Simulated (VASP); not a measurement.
Here is a VASP 6.6.1 calculation.

Contents of INCAR:

```
PREC = Accurate
ENCUT = 600
EDIFF = 1E-6
ISMEAR = 0
SIGMA = 0.1
LREAL = False
LASPH = True
NELM = 200
ALGO = Normal
ISIF = 2
LWAVE = False
LCHARG = False
GGA = PE
NBANDS = 34
GGA_COMPAT = False
LMAXMIX = 6
```

The input KPOINTS:

```
regular mesh
0
Gamma
  12 12 6
```

The input POSCAR:

```
HoHgF4
1.0
    3.3139638431      0.0000000000      0.0000000000
    0.0000000000      3.3139638431      0.0000000000
    0.0000000000      0.0000000000      7.5677031371
Ho Hg F
1 1 4
Direct
    0.0000000000      0.0000000000      0.0000000000
    0.5000000000      0.5000000000      0.5000000000
    0.0000000000      0.0000000000      0.7163520350
    0.5000000000      0.5000000000      0.1407329249
    0.5000000000      0.5000000000      0.8592670751
    0.0000000000      0.0000000000      0.2836479650
```

Potentials or basis: VASP PAW PBE potentials, release 64 (Ho_3, Hg, F), 4f in core.

Command:

```sh
$ cat potpaw_PBE.64/Ho_3/POTCAR potpaw_PBE.64/Hg/POTCAR potpaw_PBE.64/F/POTCAR > POTCAR
$ mpirun -np 1 vasp_std > vasp.out
```

(1) Predict the band gap on the k mesh.

(2) Predict the pressure.

(3) What does it give for the largest force?

Results:

(1) zero (an odd number of electrons rules out a gap without spin polarisation).

(2) 0.0 GPa.

(3) 0.191 eV/Å.

Caveat: spin-orbit coupling is left out, which moves the levels of the heavy elements; the 4f electrons are frozen in the core, so they carry no moment and show no levels; an odd number of electrons without spin polarisation forces a metal; a magnetic or distorted state may lie lower; the run has no spin polarisation.

Timing: the PBE single point behind this (6 atoms in its input) took 5.7 min of wall time on one MPI rank of Intel Xeon Platinum 8488C (Sapphire Rapids). The host was shared with other jobs.
